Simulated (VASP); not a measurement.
Here is a VASP 6.6.1 calculation.

File INCAR:

```
ALGO = Normal
EDIFF = 1E-6
ENCUT = 600
GGA = PE
GGA_COMPAT = F
ISIF = 2
ISMEAR = 0
LASPH = T
LCHARG = T
LELF = T
LREAL = F
LVHAR = T
LWAVE = F
NBANDS = 21
NELM = 120
PREC = Accurate
SIGMA = 0.05
```

File KPOINTS:

```
k-points
0
Gamma
  8 8 8
```

Contents of POSCAR:

```
PbF2
1.0
    0.0000000000      2.9698479669      2.9698479669
    2.9698479669      0.0000000000      2.9698479669
    2.9698479669      2.9698479669      0.0000000000
Pb F
1 2
Direct
    0.0000000000      0.0000000000      0.0000000000
    0.2500000000      0.2500000000      0.2500000000
    0.7500000000      0.7500000000      0.7500000000
```

Potentials or basis: VASP PAW PBE potentials, release 64 (Pb_d, F).

The run is started by

```console
$ cat potpaw_PBE.64/Pb_d/POTCAR potpaw_PBE.64/F/POTCAR > POTCAR
$ mpirun -np 1 vasp_std > vasp.out
```

Predict the band gap on the k mesh.

4.42 eV (least direct gap 4.56 eV).

Estimate the pressure.

1.9 GPa.

Caveat: spin-orbit coupling is left out, which moves the levels of the heavy elements. A k mesh can miss the band edges.

Timing: the PBE single point behind this (3 atoms in its input) needed 34 s on one MPI rank of Intel Xeon (Emerald Rapids). The host was shared with other jobs, which can slow a run.
